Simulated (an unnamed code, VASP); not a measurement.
Mg2Sn in VASP and in the unnamed code

```xyz
3
Lattice="0.0000 3.4475 3.4475 3.4475 0.0000 3.4475 3.4475 3.4475 0.0000" Properties=species:S:1:pos:R:3 pbc="T T T"
Sn    0.0000    0.0000    0.0000
Mg    1.7238    1.7238    1.7238
Mg    5.1713    5.1713    5.1713
```

Change from the starting cell: hydrostatic strain +2.0%.

Alike in both runs: task single point; functional r2SCAN; k mesh 6 × 6 × 6; occupations fermi-dirac, width 0.02 eV; non-collinear spin, spin-orbit coupling.

```csv
,VASP,unnamed code
version,VASP 6.6.1,unnamed code
potentials or method,"VASP PAW PBE potentials, release 64 (Sn_d, Mg)","plane waves, PAW"
plane-wave cutoff (eV),660,500
valence electrons in the cell,18,34
```

|  | VASP | unnamed code | unnamed code less VASP |
| --- | --- | --- | --- |
| pressure (GPa) | -2.6 | -2.4 | +0.16 |

VASP's potentials were made for PBE, not for r2SCAN. VASP's potentials hold 18 valence electrons a cell and the unnamed code's 34, so a difference there can come from the potentials and not from the codes.

Run times:

- unnamed code: 12 s of wall time on 1 NVIDIA H100 GPU, with 2 threads of an AMD EPYC 7R13 (Zen 3).

Each run was timed once on a host shared with other jobs, which can slow it. A time includes anything else that the run computed. The unnamed code was a development build.
